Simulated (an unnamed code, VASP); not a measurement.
Hf5O8: VASP beside the unnamed code

```
CELL_PARAMETERS angstrom
3.57677 0.00000 0.00000
0.00000 3.57677 0.00000
0.00000 0.00000 25.11664
ATOMIC_POSITIONS crystal
Hf 0.50000 0.50000 0.30275
Hf 0.00000 0.00000 0.39945
Hf 0.50000 0.50000 0.50000
Hf 0.00000 0.00000 0.60055
Hf 0.50000 0.50000 0.69725
O 0.00000 0.50000 0.34911
O 0.50000 0.00000 0.34911
O 0.50000 0.00000 0.44963
O 0.00000 0.50000 0.44963
O 0.00000 0.50000 0.55037
O 0.50000 0.00000 0.55037
O 0.50000 0.00000 0.65089
O 0.00000 0.50000 0.65089
```

Alike in both runs: functional r2SCAN; k mesh 8 × 8 × 1; occupations gaussian, width 0.05 eV; no spin polarisation.

The unnamed code relaxed the structure, and its values are those at the end. VASP's run is a single point on that final structure, the one shown.

|  | VASP | unnamed code |
| --- | --- | --- |
| version | VASP 6.6.1 | unnamed code |
| potentials or method | VASP PAW PBE potentials, release 64 (Hf_pv, O), cutoff 520 eV | scalar-relativistic, plane waves, PAW |
| valence electrons in the cell | 98 | 178 |

```csv
,VASP,unnamed code,unnamed code less VASP
gap on the k mesh at the Fermi level (eV),0.16,0.17,+0.007
least direct gap on the mesh (eV),0.29,0.29,+0.001
rms of the force components (eV/Å),0.078,0.003,-0.0746
```

VASP's potentials were made for PBE, not for r2SCAN. The functional is the same, so the differences come from potentials, cutoffs and numerics. VASP's potentials hold 98 valence electrons a cell and the unnamed code's 178, so a difference there can come from the potentials and not from the codes.

Spin-orbit coupling is off throughout.
